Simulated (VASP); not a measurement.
# Be3Rh4 (Pm-3m) in VASP: further runs

Be3Rh4 is run at these levels: PBE; tasks: single point, relaxation of cell and atoms.

Everything below comes from runs of VASP 6.6.1. Logs are shortened: lines on timing, memory, paths and dates and some standing lists are left out, and cuts for length are marked.

### Step 1. The cell of the first run

It takes space group Pm-3m (No. 221, cubic). The conventional cell has a = 4.411 Å, b = 4.411 Å, c = 4.411 Å, α = 90.00°, β = 90.00°, γ = 90.00°. Within 2.9 Å of Be (site symmetry 4/mmm) lie 6 Rh at 2.21 Å. Within 2.9 Å of Rh (site symmetry m-3m) lie 6 Be at 2.21 Å. Rh (site symmetry 4/mmm) has 4 Be at 2.21 Å within 2.9 Å.

The cell was generated, and may not be a known phase.

### Step 2. Single point, PBE

INCAR reads:

```
SYSTEM = Be3Rh4
PREC = Accurate
ENCUT = 520
EDIFF = 1E-6
ISMEAR = 0
SIGMA = 0.1
LREAL = .FALSE.
LASPH = .TRUE.
NELM = 100
ALGO = Normal
ISIF = 2
LWAVE = .FALSE.
LCHARG = .FALSE.
GGA = PE
NBANDS = 42
```

KPOINTS reads:

```
Automatic mesh
0
G
  8 8 8
  0 0 0
```

POSCAR reads:

```
Be3Rh4
1.0
    4.4107925865      0.0000000000      0.0000000000
    0.0000000000      4.4107925865      0.0000000000
    0.0000000000      0.0000000000      4.4107925865
Be Rh
3 4
Direct
    0.5000000000      0.5000000000      0.0000000000
    0.0000000000      0.5000000000      0.5000000000
    0.5000000000      0.0000000000      0.5000000000
    0.5000000000      0.5000000000      0.5000000000
    0.5000000000      0.0000000000      0.0000000000
    0.0000000000      0.5000000000      0.0000000000
    0.0000000000      0.0000000000      0.5000000000
```

Potentials or basis: VASP PAW PBE potentials, release 64 (Be, Rh_pv).

The run is started by

```console
> cat potpaw_PBE.64/Be/POTCAR potpaw_PBE.64/Rh_pv/POTCAR > POTCAR
> mpirun -np 1 vasp_std > vasp.out
```

OUTCAR:

```text
SYSTEM = Be3Rh4
   PREC = Accurate
   ENCUT = 520
   EDIFF = 1E-6
   ISMEAR = 0
   LREAL = .FALSE.
   LASPH = .TRUE.
   NELM = 100
   ISIF = 2
   GGA = PE

 ion  position               nearest neighbor table
   1  0.500  0.500  0.000-   4 2.21   5 2.21   6 2.21   4 2.21   5 2.21   6 2.21
   2  0.000  0.500  0.500-   4 2.21   6 2.21   7 2.21   6 2.21   7 2.21   4 2.21
   3  0.500  0.000  0.500-   4 2.21   5 2.21   7 2.21   5 2.21   4 2.21   7 2.21
   4  0.500  0.500  0.500-   1 2.21   2 2.21   3 2.21   1 2.21   3 2.21   2 2.21   5 3.12   5 3.12
                             6 3.12   6 3.12   5 3.12   7 3.12   5 3.12   7 3.12   6 3.12   7 3.12
   5  0.500  0.000  0.000-   1 2.21   3 2.21   3 2.21   1 2.21   7 3.12   4 3.12   4 3.12   7 3.12
                             6 3.12   4 3.12   6 3.12   4 3.12   6 3.12   7 3.12   7 3.12   6 3.12
   6  0.000  0.500  0.000-   1 2.21   2 2.21   2 2.21   1 2.21   7 3.12   4 3.12   4 3.12   7 3.12
                             5 3.12   7 3.12   7 3.12   5 3.12   4 3.12   5 3.12   4 3.12   5 3.12
   7  0.000  0.000  0.500-   2 2.21   3 2.21   2 2.21   3 2.21   6 3.12   5 3.12   6 3.12   4 3.12
                             4 3.12   6 3.12   6 3.12   5 3.12   4 3.12   5 3.12   5 3.12   4 3.12

  LATTYP: Found a simple cubic cell.
 ALAT       =     4.4107925865

  Lattice vectors:

 A1 = (   4.4107925865,   0.0000000000,   0.0000000000)
 A2 = (   0.0000000000,   4.4107925865,   0.0000000000)
 A3 = (   0.0000000000,   0.0000000000,   4.4107925865)

Analysis of symmetry for initial positions (statically):
=====================================================================
 Subroutine PRICEL returns:
 Original cell was already a primitive cell.

 Routine SETGRP: Setting up the symmetry group for a
 simple cubic supercell.

 Subroutine GETGRP returns: Found 48 space group operations
 (whereof 48 operations were pure point group operations)
 out of a pool of 48 trial point group operations.

The static configuration has the point symmetry O_h .

Analysis of symmetry for dynamics (positions and initial velocities):
=====================================================================
 Subroutine PRICEL returns:
 Original cell was already a primitive cell.

 Routine SETGRP: Setting up the symmetry group for a
 simple cubic supercell.

 Subroutine GETGRP returns: Found 48 space group operations
 (whereof 48 operations were pure point group operations)
 out of a pool of 48 trial point group operations.

The dynamic configuration has the point symmetry O_h .

 Subroutine INISYM returns: Found 48 space group operations
 (whereof 48 operations are pure point group operations),
 and found     1 'primitive' translations

----------------------------------------------------------------------------------------

                                     Primitive cell

  volume of cell :      85.8124

  direct lattice vectors                    reciprocal lattice vectors
     4.410792587  0.000000000  0.000000000     0.226716623  0.000000000  0.000000000
     0.000000000  4.410792587  0.000000000     0.000000000  0.226716623  0.000000000
     0.000000000  0.000000000  4.410792587     0.000000000  0.000000000  0.226716623

  length of vectors
     4.410792587  4.410792587  4.410792587     0.226716623  0.226716623  0.226716623

  position of ions in fractional coordinates (direct lattice)
     0.500000000  0.500000000  0.000000000
     0.000000000  0.500000000  0.500000000
     0.500000000  0.000000000  0.500000000
     0.500000000  0.500000000  0.500000000
     0.500000000  0.000000000  0.000000000
     0.000000000  0.500000000  0.000000000
     0.000000000  0.000000000  0.500000000

  ion indices of the primitive-cell ions
   primitive index   ion index
                 1           1
                 2           2
                 3           3
                 4           4
                 5           5
                 6           6
                 7           7

----------------------------------------------------------------------------------------

 KPOINTS: Automatic mesh

Automatic generation of k-mesh.
 Grid dimensions read from file:
 generate k-points for:    8    8    8

 Generating k-lattice:

  Cartesian coordinates                     Fractional coordinates (reciprocal lattice)
     0.028339578  0.000000000  0.000000000     0.125000000  0.000000000  0.000000000
     0.000000000  0.028339578  0.000000000     0.000000000  0.125000000  0.000000000
     0.000000000  0.000000000  0.028339578     0.000000000  0.000000000  0.125000000

  Length of vectors
     0.028339578  0.028339578  0.028339578

  Shift w.r.t. Gamma in fractional coordinates (k-lattice)
     0.000000000  0.000000000  0.000000000

 Subroutine IBZKPT returns following result:
 ===========================================

 Found     35 irreducible k-points:

 Following reciprocal coordinates:
            Coordinates               Weight
  0.000000  0.000000  0.000000      1.000000
  0.125000  0.000000  0.000000      6.000000
  0.250000  0.000000  0.000000      6.000000
  0.375000  0.000000  0.000000      6.000000
  0.500000  0.000000  0.000000      3.000000
  0.125000  0.125000  0.000000     12.000000
[... 16 lines left out ...]
  0.375000  0.375000  0.125000     24.000000
  0.500000  0.375000  0.125000     24.000000
 [... further k-points ...]
   k-points           NKPTS =     35   k-points in BZ     NKDIM =     35   number of bands    NBANDS=     42
   number of dos      NEDOS =    301   number of ions     NIONS =      7
   total plane-waves  NPLWV =  46656
   dimension x,y,z NGX =    36 NGY =   36 NGZ =   36
   dimension x,y,z NGXF=    72 NGYF=   72 NGZF=   72
   ions per type =               3   4
   NGX,Y,Z   is equivalent  to a cutoff of  13.57, 13.57, 13.57 a.u.
   NGXF,Y,Z  is equivalent  to a cutoff of  27.14, 27.14, 27.14 a.u.
 SYSTEM =  Be3Rh4
   PREC   = accura    normal or accurate (medium, high low for compatibility)
   ISTART =      0    job   : 0-new  1-cont  2-samecut
   ICHARG =      2    charge: 1-file 2-atom 10-const
   ISPIN  =      1    spin polarized calculation?
   LNONCOLLINEAR =      F non collinear calculations
   LSORBIT =      F    spin-orbit coupling
   LASPH  =      T    aspherical Exc in radial PAW
   ENCUT  =  520.0 eV  38.22 Ry    6.18 a.u.   8.20  8.20  8.20*2*pi/ulx,y,z
   NELM   =    100;   NELMIN=  2; NELMDL= -5     # of ELM steps
   EDIFF  = 0.1E-05   stopping-criterion for ELM
   LREAL  =      F    real-space projection
   EDIFFG = 0.1E-04   stopping-criterion for IOM
   NSW    =      0    number of steps for IOM
   IBRION =     -1    ionic relax: 0-MD 1-quasi-New 2-CG
   NFREE  =      0    steps in history (QN), initial steepest desc. (CG)
   ISIF   =      2    stress and relaxation
   ISYM   =      2    0-nonsym 1-usesym 2-fastsym
   POTIM  = 0.5000    time-step for ionic-motion
   TEBEG  =    0.0;   TEEND  =   0.0 temperature during run
   PSTRESS=    0.0 pullay stress
   NELECT =      66.0000    total number of electrons
   NUPDOWN=      -1.0000    fix difference up-down
   EMIN   =  10.00;   EMAX   =-10.00  energy-range for DOS
   EFERMI =   0.00;   METHOD = LEGACY
   ISMEAR =     0;   SIGMA  =   0.10  broadening in eV -4-tet -1-fermi 0-gaus
   EFERMI_NEDOS =   21; number of points for ismear=-14 and -15
   IALGO  =     38    algorithm
   IMIX   =      4    mixing-type and parameters
     AMIX     =   0.40;   BMIX     =  1.00
     AMIX_MAG =   1.60;   BMIX_MAG =  1.00
  volume/ion in A,a.u.               =      12.26        82.73
  Fermi-wavevector in a.u.,A,eV,Ry     =   1.499936  2.834469 30.610512  2.249809
  Thomas-Fermi vector in A             =   2.611502
   LORBIT       =      0    0 simple, 1 ext, 2 COOP (PROOUT), +10 PAW based schemes
   GGA     = PE    functional components
   LHFCALC =     F    Hartree Fock is set to
   AEXX    =    0.0000 exact exchange contribution
   IVDW    =     0    specifies the selected vdW correction
   LEPSILON=     F    determine dielectric tensor
   LRPA    =     F    only Hartree local field effects (RPA)
 non-spin polarized calculation
 Gauss-broadening in eV      SIGMA  =   0.10
  energy-cutoff  :      520.00
  volume of cell :       85.81
 maximum number of plane-waves:      2360
 NGX is ok and might be reduce to    36

 number of electron      66.0000018 magnetization

 Free energy of the ion-electron system (eV)
  ---------------------------------------------------
  ext. energy  EPLUGINS =         0.00000000
  ---------------------------------------------------
  free energy    TOTEN  =       -40.28858690 eV

  energy without entropy =      -40.25421914  energy(sigma->0) =      -40.27140302

 E-fermi :   8.4264     XC(G=0): -12.3981

 val. band max:        8.4140828529   @ k =   0.2500   0.1250   0.0000
 cond. band min:       8.4326166732   @ k =   0.1250   0.1250   0.0000
 fundamental gap:      0.0185338203
 Fermi energy:         8.4264107143

 k-point     1 :       0.0000    0.0000    0.0000
  band No.  band energies     occupation
      1     -37.6584      2.00000
      2     -37.6584      2.00000
      3     -37.6584      2.00000
      4     -37.4226      2.00000
      5     -37.4226      2.00000
      6     -37.4226      2.00000
[... 34 lines left out ...]
     41      13.8344      0.00000
     42      13.8344      0.00000

 k-point     2 :       0.1250    0.0000    0.0000
  band No.  band energies     occupation
      1     -37.6573      2.00000
      2     -37.6573      2.00000
      3     -37.6561      2.00000
      4     -37.4231      2.00000
      5     -37.4226      2.00000
      6     -37.4226      2.00000
[... 34 lines left out ...]
     41      13.9277      0.00000
     42      13.9277      0.00000

 k-point     3 :       0.2500    0.0000    0.0000
  band No.  band energies     occupation
      1     -37.6546      2.00000
      2     -37.6546      2.00000
      3     -37.6507      2.00000
      4     -37.4245      2.00000
      5     -37.4232      2.00000
      6     -37.4232      2.00000
[... 34 lines left out ...]
     41      14.2530      0.00000
     42      14.2530      0.00000

 k-point     4 :       0.3750    0.0000    0.0000
  band No.  band energies     occupation
      1     -37.6519      2.00000
      2     -37.6519      2.00000
      3     -37.6451      2.00000
      4     -37.4259      2.00000
      5     -37.4247      2.00000
      6     -37.4247      2.00000
[... 844 lines left out ...]
     41      15.2295      0.00000
     42      16.0390      0.00000

 k-point    23 :       0.3750    0.3750    0.1250
  band No.  band energies     occupation
      1     -37.6542      2.00000
      2     -37.6527      2.00000
      3     -37.6459      2.00000
      4     -37.4564      2.00000
      5     -37.4295      2.00000
      6     -37.4273      2.00000
[... 34 lines left out ...]
     41      15.6681      0.00000
     42      15.6939      0.00000

 k-point    24 :       0.5000    0.3750    0.1250
  band No.  band energies     occupation
      1     -37.6541      2.00000
      2     -37.6525      2.00000
      3     -37.6469      2.00000
      4     -37.4588      2.00000
      5     -37.4285      2.00000
      6     -37.4284      2.00000
[... 34 lines left out ...]
     41      15.5700      0.00000
     42      15.9259      0.00000

 [... further k-points ...]

------------------------ aborting loop because EDIFF is reached ----------------------------------------

  FORCE on cell =-STRESS in cart. coord.  units (eV):
  Direction    XX          YY          ZZ          XY          YZ          ZX
  --------------------------------------------------------------------------------------
  -------------------------------------------------------------------------------------
  Total        0.0990260      0.0990260      0.0990260     -0.0000000     -0.0000000      0.0000000
  in kB        1.8488855      1.8488855      1.8488855     -0.0000000     -0.0000000      0.0000000
  external PRESSURE =       1.8488855 kB  Pullay stress =       0.0000000 kB

 VOLUME and BASIS-vectors are now :
 -----------------------------------------------------------------------------
  energy-cutoff  :      520.00
  volume of cell :       85.81
      direct lattice vectors                 reciprocal lattice vectors
     4.410792587  0.000000000  0.000000000     0.226716623  0.000000000  0.000000000
     0.000000000  4.410792587  0.000000000     0.000000000  0.226716623  0.000000000
     0.000000000  0.000000000  4.410792587     0.000000000  0.000000000  0.226716623

 POSITION                                       TOTAL-FORCE (eV/Angst)
 -----------------------------------------------------------------------------------
      2.20540      2.20540      0.00000         0.000000      0.000000      0.000000
      0.00000      2.20540      2.20540         0.000000      0.000000      0.000000
      2.20540      0.00000      2.20540         0.000000      0.000000      0.000000
      2.20540      2.20540      2.20540         0.000000      0.000000      0.000000
      2.20540      0.00000      0.00000         0.000000      0.000000      0.000000
      0.00000      2.20540      0.00000         0.000000      0.000000      0.000000
      0.00000      0.00000      2.20540         0.000000      0.000000      0.000000
 -----------------------------------------------------------------------------------
    total drift:                                0.000000      0.000000     -0.000000

  FREE ENERGIE OF THE ION-ELECTRON SYSTEM (eV)
  ---------------------------------------------------
  free  energy   TOTEN  =       -40.2885869050 eV

  energy  without entropy=      -40.2542191427  energy(sigma->0) =      -40.27140302
```

Run time: 2 min. Hardware: 1 thread of Intel Xeon Platinum 8488C (Sapphire Rapids), shared host; peak memory 0.26 GiB.

Results:

```
Free energy            : -40.2886 eV
Pressure               : 0.2 GPa
Band gap on the k mesh : zero (bands 33 and 34 overlap by 0.55 eV)
```

### Step 3. Relaxation of cell and atoms, PBE

This run uses another cell than the first one, of 12.22 Å³/atom.

INCAR reads:

```
SYSTEM = Be3Rh4
PREC     = Accurate       ! precision mode
ENCUT    = 600            ! plane-wave cutoff, eV
EDIFF    = 1E-7           ! SCF threshold, eV
ISMEAR   = 0              ! smearing method
SIGMA    = 0.1            ! smearing width, eV
LREAL    = .False.        ! projectors in reciprocal space
LASPH    = .True.         ! aspherical terms in the spheres
NELM     = 100            ! most SCF steps
ALGO     = Normal         ! electronic algorithm
ISIF     = 3              ! what is computed and relaxed
LWAVE    = .False.        ! write WAVECAR
LCHARG   = .False.        ! write CHGCAR
GGA      = PE             ! functional
IBRION   = 2              ! ionic algorithm
NSW      = 100            ! ionic steps
EDIFFG   = -0.01          ! ionic threshold
```

KPOINTS reads:

```
regular mesh
0
Gamma
  8 8 8
  0 0 0
```

Changes to POSCAR since step 2:

```diff
@@ -2,5 +2,5 @@
 1.0
-    4.4107925865      0.0000000000      0.0000000000
-    0.0000000000      4.4107925865      0.0000000000
-    0.0000000000      0.0000000000      4.4107925865
+    4.4062137233      0.0000000000      0.0000000000
+    0.0000000000      4.4062137233      0.0000000000
+    0.0000000000      0.0000000000      4.4062137233
 Be Rh
```

Potentials or basis: VASP PAW PBE potentials, release 64 (Be, Rh_pv).

The run is started by

```console
> cat potpaw_PBE.64/Be/POTCAR potpaw_PBE.64/Rh_pv/POTCAR > POTCAR
> mpirun -np 1 vasp_std > vasp.out
```

Run time: 4.3 min. Hardware: 1 thread of Intel Xeon Platinum 8488C (Sapphire Rapids), shared host; peak memory 0.28 GiB.

Results (log left out):

```
Free energy                           : -40.2877 eV
Relaxed volume                        : 12.27 Å³/atom
Relaxed cell                          : a = 4.412 Å, b = 4.412 Å, c = 4.412 Å, α = 90.00°, β = 90.00°, γ = 90.00°
Space group after relaxing (to 0.1 Å) : Pm-3m (No. 221)
Energy gained by relaxing             : 0.1 meV/atom
Ionic steps                           : 3
Pressure after relaxing               : 0.0 GPa
Band gap on the k mesh                : zero (bands 33 and 34 overlap by 0.55 eV)
```

Step by step:
```tsv
step	energy change (eV)	largest force (eV/Å)	pressure (GPa)	volume (Å³)
1	0.0000	0.0000	0.62	85.55
2	-0.0002	0.0000	-0.47	86.13
3	-0.0006	0.0000	0.01	85.86
```

Final structure:
```
CELL_PARAMETERS angstrom
4.41163 0.00000 0.00000
0.00000 4.41163 0.00000
0.00000 0.00000 4.41163
ATOMIC_POSITIONS crystal
Be 0.50000 0.50000 0.00000
Be 0.00000 0.50000 0.50000
Be 0.50000 0.00000 0.50000
Rh 0.50000 0.50000 0.50000
Rh 0.50000 0.00000 0.00000
Rh 0.00000 0.50000 0.00000
Rh 0.00000 0.00000 0.50000
```

Levels at points of the mesh, in eV from the Fermi level:
```tsv
k point	band 29	band 30	band 31	band 32	band 33	band 34	band 35	band 36	band 37	band 38
(0.00, 0.00, 0.00)	-0.31	-0.31	-0.03	-0.03	-0.03	0.29	0.29	0.29	3.74	3.74
(0.50, 0.00, 0.00)	-1.27	-1.27	-0.86	-0.69	-0.03	0.29	2.69	2.69	3.65	3.65
(0.50, 0.50, 0.00)	-1.14	-1.00	-1.00	-0.84	0.32	0.52	0.88	0.88	5.24	5.33
(0.50, 0.50, 0.50)	-0.45	-0.24	-0.24	-0.24	-0.20	-0.20	-0.20	0.73	2.39	3.20
```
